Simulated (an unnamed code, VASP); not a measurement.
## Two plane-wave programs on Sn2Te3O

```
CELL_PARAMETERS angstrom
-3.06236 3.06236 5.13359
3.06236 -3.06236 5.13359
3.06236 3.06236 -5.13359
ATOMIC_POSITIONS crystal
Sn 0.75000 0.25000 0.50000
Sn 0.25000 0.75000 0.50000
Te 0.69345 0.69345 0.00000
Te 0.30655 0.30655 0.00000
Te 0.00000 0.00000 0.00000
O 0.50000 0.50000 0.00000
```

Alike in both runs: functional PBE; k mesh 4 × 4 × 4; occupations gaussian, width 0.1 eV; no spin polarisation.

The unnamed code relaxed the structure, and its values are those at the end. VASP's run is a single point on that final structure, the one shown.

|  | VASP | unnamed code |
| --- | --- | --- |
| version | VASP 6.6.1 | unnamed code |
| potentials or method | VASP PAW PBE potentials, release 64 (Sn_d, Te, O) | scalar-relativistic, plane waves, PAW |
| plane-wave cutoff (eV) | 600 | 420 |
| valence electrons in the cell | 52 | 82 |

```csv
,VASP,unnamed code,unnamed code less VASP
gap on the k mesh at the Fermi level (eV),none,none,-
pressure (GPa),-0.1,0.0,+0.08
rms of the force components (eV/Å),0.019,0.009,-0.0094
```

A gap of «none» marks a metal or a gap that the smearing closes. VASP's potentials hold 52 valence electrons a cell and the unnamed code's 82, so a difference there can come from the potentials and not from the codes.

The k mesh is coarse, so the values compare programs but aren't converged. Spin-orbit coupling is off throughout.

Run times:

|  | unnamed code | VASP |
| --- | --- | --- |
| wall time | 21 s | not given |
| run on | 1 thread | 1 core |
| processor | AMD EPYC 9R45 (Zen 5) | Intel Xeon Platinum 8259CL (Skylake/Cascade Lake) |
| launch command | `dft run input.yaml --threads 1 --pin off --max-ram 2560MiB --backend cpu --events-out ev --progress --plain --runs-dir out` | `mpirun -np 1 vasp_std > vasp.out` |

Each time is that of a single run on a host shared with other jobs, which can slow it. The unnamed code's time covers its whole relaxation, of 6 steps. The unnamed code was a development build. These times show the scale of the cost.
